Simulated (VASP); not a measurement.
Set up this calculation in VASP 6.6.1, as the native input.

| Item | Value |
| --- | --- |
| Task | single point |
| Functional | r2SCAN |
| Dispersion | rVV10 |
| Potentials or basis | VASP PAW PBE potentials, release 64 (Cr_pv) |
| Cutoff | 550 eV |
| k mesh | 8 × 8 × 8 |
| Occupations | gaussian, width 0.1 eV |
| Spin | no spin polarisation |
| Dipole correction | no |
| Further INCAR settings | ALGO = Normal; EDIFF = 1e-06; NBANDS = 12 |

Crystal: Cr.

```
Cr
1.0
    -1.40000    1.40000    1.40000
     1.40000   -1.40000    1.40000
     1.40000    1.40000   -1.40000
Cr
1
Direct
  0.00000 0.00000 0.00000
```

These files were run (other wordings do the same):

POSCAR

```
Cr
1.0
   -1.4000000000      1.4000000000      1.4000000000
    1.4000000000     -1.4000000000      1.4000000000
    1.4000000000      1.4000000000     -1.4000000000
Cr
1
Direct
    0.0000000000      0.0000000000      0.0000000000
```

INCAR.step1

```
  PREC = Accurate
  ENCUT = 550
  ISMEAR = 0
  SIGMA = 0.1
  LREAL = F
  LASPH = T
  NELM = 120
  NBANDS = 12
  GGA = PE
  ALGO = Normal
  EDIFF = 1E-5
  LWAVE = T
  LCHARG = F
  GGA_COMPAT = F
```

INCAR.step2

```
  PREC = Accurate
  ENCUT = 550
  EDIFF = 1E-6
  ISMEAR = 0
  SIGMA = 0.1
  LREAL = F
  LASPH = T
  NELM = 120
  ALGO = Normal
  ISIF = 2
  LWAVE = F
  LCHARG = F
  METAGGA = R2SCAN
  LMIXTAU = T
  LUSE_VDW = T
  IVDW_NL = 2
  BPARAM = 11.95
  CPARAM = 0.0093
  NBANDS = 12
  ISTART = 1
  GGA_COMPAT = F
```

KPOINTS

```
Automatic mesh
0
Gamma
  8 8 8
```

Potentials or basis: VASP PAW PBE potentials, release 64 (Cr_pv).

Launch:

```bash
$ cat potpaw_PBE.64/Cr_pv/POTCAR > POTCAR
$ cp INCAR.step1 INCAR
$ mpirun -np 1 vasp_std > vasp.out
$ cp INCAR.step2 INCAR
$ mpirun -np 1 vasp_std > vasp.out
```

It gave:

The pressure is 8.9 GPa and the band gap on the k mesh is zero (bands 6 and 7 overlap by 3.71 eV).

Caveat: the k points lie up to 0.40 Å⁻¹ apart, too coarse for converged energies and pressures of a metal; the PAW data sets were made with another functional, which shifts forces and pressure a little; the run has no spin polarisation.

It took 50 s on 1 thread of Intel Xeon 8481C, with other jobs on the host, peak memory 0.18 GiB.
